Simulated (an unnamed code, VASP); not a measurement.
# Two plane-wave programs on Zr3NbTe2

```
Zr Nb Te
1.0
     4.91425    0.00000    0.00000
    -2.45713    4.25587    0.00000
     0.00000    0.00000   10.84038
Zr Nb Te
3 1 2
Direct
  0.33333 0.66667 0.50000
  0.66667 0.33333 0.50000
  0.00000 0.00000 0.00000
  0.00000 0.00000 0.50000
  0.00000 0.00000 0.75233
  0.00000 0.00000 0.24767
```

Alike in both runs: functional PBE; k mesh 12 × 12 × 4; occupations gaussian, width 0.1 eV; no spin polarisation.

The unnamed code relaxed the structure, and its values are those at the end. VASP's run is a single point on that final structure, the one shown.

|  | VASP | unnamed code |
| --- | --- | --- |
| version | VASP 6.6.1 | unnamed code |
| potentials or method | VASP PAW PBE potentials, release 64 (Zr_sv, Nb_sv, Te) | scalar-relativistic, plane waves, PAW |
| plane-wave cutoff (eV) | 520 | 420 |
| valence electrons in the cell | 61 | 81 |

```tsv
	VASP	unnamed code	unnamed code less VASP
gap on the k mesh at the Fermi level (eV)	none	none	-
pressure (GPa)	0.0	0.0	+0.01
```

A gap of «none» marks a metal or a gap that the smearing closes. VASP's potentials hold 61 valence electrons a cell and the unnamed code's 81, so a difference there can come from the potentials and not from the codes.

Neither program's run includes spin-orbit coupling.

Cost of the runs:

|  | unnamed code | VASP |
| --- | --- | --- |
| wall time | 93 s | not given |
| run on | 1 thread | 1 core |
| processor | Intel Xeon 6975P-C (Granite Rapids) | AMD EPYC 9R45 (Zen 5) |
| launch command | `dft run input.yaml --threads 1 --pin off --max-ram 2560MiB --backend cpu --events-out ev --progress --plain --runs-dir out` | `mpirun -np 1 vasp_std > vasp.out` |

Each time is that of a single run on a shared host, so it is rough. The unnamed code's time covers its whole relaxation, of 4 steps. The unnamed code was a development build. These times show the scale of the cost.
